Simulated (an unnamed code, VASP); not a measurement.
One calculation of SiO2, two programs

```
Si O
1.0
     4.22990    0.00000    0.00000
     0.00000    4.22990    0.00000
     0.00000    0.00000    2.91680
Si O
2 4
Direct
  0.50000 0.50000 0.50000
  0.00000 0.00000 0.00000
  0.69443 0.69443 0.00000
  0.19443 0.80557 0.50000
  0.30557 0.30557 0.00000
  0.80557 0.19443 0.50000
```

Alike in both runs: task single point; functional LDA; k mesh 6 × 6 × 8; occupations gaussian, width 0.05 eV; no spin polarisation.

|  | VASP | unnamed code |
| --- | --- | --- |
| version | VASP 6.6.1 | unnamed code |
| potentials or method | VASP PAW LDA potentials, release 64 (Si, O), cutoff 520 eV | scalar-relativistic, plane waves, PAW |
| valence electrons in the cell | 32 | 32 |

|  | VASP | unnamed code | unnamed code less VASP |
| --- | --- | --- | --- |
| gap on the k mesh at the Fermi level (eV) | 3.38 | 3.39 | +0.001 |
| least direct gap on the mesh (eV) | 3.38 | 3.39 | +0.001 |
| rms of the force components (eV/Å) | 0.001 | 0.003 | +0.0020 |

LDA's correlation is that of Perdew and Zunger in VASP and of Perdew and Wang (1992) in the unnamed code. Atom by atom the forces differ by 0.002 eV/Å (rms over components).

Run times:

|  | VASP | unnamed code |
| --- | --- | --- |
| wall time | not given | 5 s |
| run on | 1 core | 2 threads |
| processor | AMD EPYC 7R13 | Arm Neoverse N1 |
| launch command | `mpirun -np 1 vasp_std > vasp.out` | `dft run input.yaml --threads 2 --pin off --max-ram 4096MiB --backend cpu --events-out ev --progress --plain --runs-dir out` |

Each run was timed once on a host shared with other jobs, which can slow it. A time includes anything else that the run computed. The unnamed code was a development build.
